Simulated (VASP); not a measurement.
A run of VASP 6.6.1:

File INCAR:

```
SYSTEM = BiS2
ALGO     = Normal         ! electronic algorithm
EDIFF    = 1E-6           ! SCF threshold, eV
ENCUT    = 500            ! plane-wave cutoff, eV
GGA      = PE             ! functional
GGA_COMPAT= .FALSE.      
ISIF     = 2              ! what is computed and relaxed
ISMEAR   = 0              ! smearing method
LASPH    = .TRUE.         ! aspherical terms in the spheres
LCHARG   = .FALSE.        ! write CHGCAR
LREAL    = .FALSE.        ! projectors in reciprocal space
LWAVE    = .FALSE.        ! write WAVECAR
NBANDS   = 36             ! bands
NELM     = 120            ! most SCF steps
PREC     = Accurate       ! precision mode
SIGMA    = 0.1            ! smearing width, eV
```

File KPOINTS:

```
k-points
0
G
  6 6 8
  0 0 0
```

File POSCAR:

```
BiS2
1.0
    6.2957158324      0.0000000000      0.0000000000
    0.0000000000      6.2957158324      0.0000000000
    0.0000000000      0.0000000000      4.2813999731
Bi S
2 4
Direct
    0.0000000000      0.0000000000      0.0000000000
    0.5000000000      0.5000000000      0.5000000000
    0.3076238826      0.3076238826      0.0000000000
    0.6923761174      0.6923761174      0.0000000000
    0.1923761174      0.8076238826      0.5000000000
    0.8076238826      0.1923761174      0.5000000000
```

Potentials or basis: VASP PAW PBE potentials, release 64 (Bi_d, S).

Launch:

```sh
$ cat potpaw_PBE.64/Bi_d/POTCAR potpaw_PBE.64/S/POTCAR > POTCAR
$ mpirun -np 1 vasp_std > vasp.out
```

Hardware: 1 thread of Intel(R) Xeon(R) 6975P-C (Granite Rapids) (shared host).

Question: Estimate the wall time of this run.

Answer: Run time: 2 min on 1 thread of Intel(R) Xeon(R) 6975P-C (Granite Rapids), with other jobs on the host, peak memory 0.38 GiB. Counts: scf iterations 14, k points 50.
